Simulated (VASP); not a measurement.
TiOs, 4 atoms in the cell. The typed cell holds 4 atoms: a = 6.160 Å, b = 3.080 Å, c = 3.080 Å, α = 90.00°, β = 90.00°, γ = 90.00°. 

* Program: VASP 6.6.1
* Task: single point
* Functional: r2SCAN
* Potentials or basis: VASP PAW PBE potentials, release 64 (Ti_sv, Os)
* Cutoff: 520 eV
* k mesh: 3 × 6 × 6
* Occupations: fermi-dirac, width 0.08 eV
* Spin: no spin polarisation
* Dipole correction: no
* Further INCAR settings: ALGO = Normal; EDIFF = 1e-06; NBANDS = 28

Potentials or basis: VASP PAW PBE potentials, release 64 (Ti_sv, Os).

Launch:

```console
$ cat potpaw_PBE.64/Ti_sv/POTCAR potpaw_PBE.64/Os/POTCAR > POTCAR
$ cp INCAR.step1 INCAR
$ mpirun -np 1 vasp_std > vasp.out
$ cp INCAR.step2 INCAR
$ mpirun -np 1 vasp_std > vasp.out
```

Hardware: 1 thread of Intel(R) Xeon(R) 6975P-C (Granite Rapids), with other jobs on the host.

**Question.** Estimate the wall time of this run.

**Answer.** Run time: 100 s on 1 thread of Intel(R) Xeon(R) 6975P-C (Granite Rapids), on a shared host, peak memory 0.22 GiB. Counts: k points 56.
